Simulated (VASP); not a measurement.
Write the native input for VASP 6.6.1 that does the following.

* Task: single point
* Functional: LDA
* Potentials or basis: VASP PAW LDA potentials, release 64 (Ni, Pt)
* Cutoff: 600 eV
* k mesh: 11 × 11 × 8
* Occupations: fermi-dirac, width 0.1 eV
* Spin: no spin polarisation
* Dipole correction: no
* Further INCAR settings: ALGO = Normal; EDIFF = 1e-06; NBANDS = 17

The structure of NiPt lies in POSCAR:

```
NiPt
1.0
    2.3594328455      0.0000000000      0.0000000000
    0.0000000000      2.3594328455      0.0000000000
    0.0000000000      0.0000000000      3.1154956867
Ni Pt
1 1
Direct
    0.5000000000      0.5000000000      0.5000000000
    0.0000000000      0.0000000000      0.0000000000
```

One way to write it, as run:

INCAR

```
PREC     = Accurate       # precision mode
ENCUT    = 600            # plane-wave cutoff, eV
EDIFF    = 1E-6           # SCF threshold, eV
ISMEAR   = -1             # smearing method
SIGMA    = 0.1            # smearing width, eV
LREAL    = False          # projectors in reciprocal space
LASPH    = True           # aspherical terms in the spheres
NELM     = 120            # most SCF steps
ALGO     = Normal         # electronic algorithm
ISIF     = 2              # what is computed and relaxed
LWAVE    = False          # write WAVECAR
LCHARG   = False          # write CHGCAR
NBANDS   = 17             # bands
GGA_COMPAT= False
```

KPOINTS

```
regular mesh
0
Gamma
  11 11 8
```

Potentials or basis: VASP PAW LDA potentials, release 64 (Ni, Pt).

The run is started by

```sh
$ cat potpaw_LDA.64/Ni/POTCAR potpaw_LDA.64/Pt/POTCAR > POTCAR
$ mpirun -np 1 vasp_std > vasp.out
```

Results of the run:

* Pressure: 253.9 GPa
* Band gap on the k mesh: zero (bands 10 and 11 overlap by 3.68 eV)

Caveat: the stress differs along the axes, from 240 to 261 GPa; spin-orbit coupling is left out, which moves the levels of the heavy elements.

It took 28 s on 1 thread of Intel(R) Xeon(R) Processor (Emerald Rapids), on a shared host, peak memory 0.16 GiB.
